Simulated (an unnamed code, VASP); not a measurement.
## Two plane-wave programs on AlNi3

The input INCAR:

```
  PREC = Accurate
  ENCUT = 520
  EDIFF = 1E-6
  ISMEAR = 1
  SIGMA = 0.1
  LREAL = F
  LASPH = T
  NELM = 100
  ALGO = Fast
  ISIF = 2
  LWAVE = F
  LCHARG = F
  GGA = PS
  NBANDS = 24
```

File KPOINTS:

```
Automatic mesh
0
Gamma
  14 14 14
```

The input POSCAR:

```
AlNi3
1.0
    0.0000000000      2.8018887551      2.8018887551
    2.8018887551      0.0000000000      2.8018887551
    2.8018887551      2.8018887551      0.0000000000
Al Ni
1 3
Direct
    0.5000000000      0.5000000000      0.5000000000
    0.2500000000      0.2500000000      0.2500000000
    0.0000000000      0.0000000000      0.0000000000
    0.7500000000      0.7500000000      0.7500000000
```

Input for the unnamed code:

```yaml
crystal:
  lattice:
    - [0.0, 2.8018887551, 2.8018887551]
    - [2.8018887551, 0.0, 2.8018887551]
    - [2.8018887551, 2.8018887551, 0.0]
  atoms:
    - { symbol: Al, position: [0.5, 0.5, 0.5] }
    - { symbol: Ni, position: [0.25, 0.25, 0.25] }
    - { symbol: Ni, position: [0.0, 0.0, 0.0] }
    - { symbol: Ni, position: [0.75, 0.75, 0.75] }
basis:
  ecutwfc: 420
kpoints:
  mp_grid: { grid: [14, 14, 14] }
hamiltonian:
  xc: pbesol
scf:
  occupations: { method: cold, width: 0.1 }
output:
  forces: true
  stress: true
  eigenvalues: true
```

Alike in both runs: task single point; functional PBEsol; k mesh 14 × 14 × 14; no spin polarisation.

```csv
,VASP,unnamed code
version,VASP 6.6.1,unnamed code
potentials or method,"VASP PAW PBE potentials, release 64 (Al, Ni)","scalar-relativistic, plane waves, PAW"
plane-wave cutoff (eV),520,420
occupations,"methfessel-paxton of order 1, width 0.1 eV","cold, width 0.1 eV"
valence electrons in the cell,33,57
```

|  | VASP | unnamed code | unnamed code less VASP |
| --- | --- | --- | --- |
| gap on the k mesh at the Fermi level (eV) | none | none | - |
| pressure (GPa) | -0.7 | -0.8 | -0.11 |

VASP's potentials were made for PBE, not for PBEsol. A gap of «none» marks a metal or a gap that the smearing closes. VASP's potentials hold 33 valence electrons a cell and the unnamed code's 57, so a difference there can come from the potentials and not from the codes.

Run times:

|  | unnamed code | VASP |
| --- | --- | --- |
| wall time | 15 s | not given |
| run on | 1 thread | 1 core |
| processor | Intel Xeon at 2.5 GHz (Skylake/Cascade Lake) | AMD EPYC 9R45 (Zen 5) |
| launch command | `dft run input.yaml --threads 1 --pin off --max-ram 2560MiB --backend cpu --events-out ev --progress --plain --runs-dir out` | `mpirun -np 1 vasp_std > vasp.out` |

Each time is that of a single run on a shared host, so it is rough. A time includes anything else that the run computed. The unnamed code was a development build. These times show the scale of the cost.
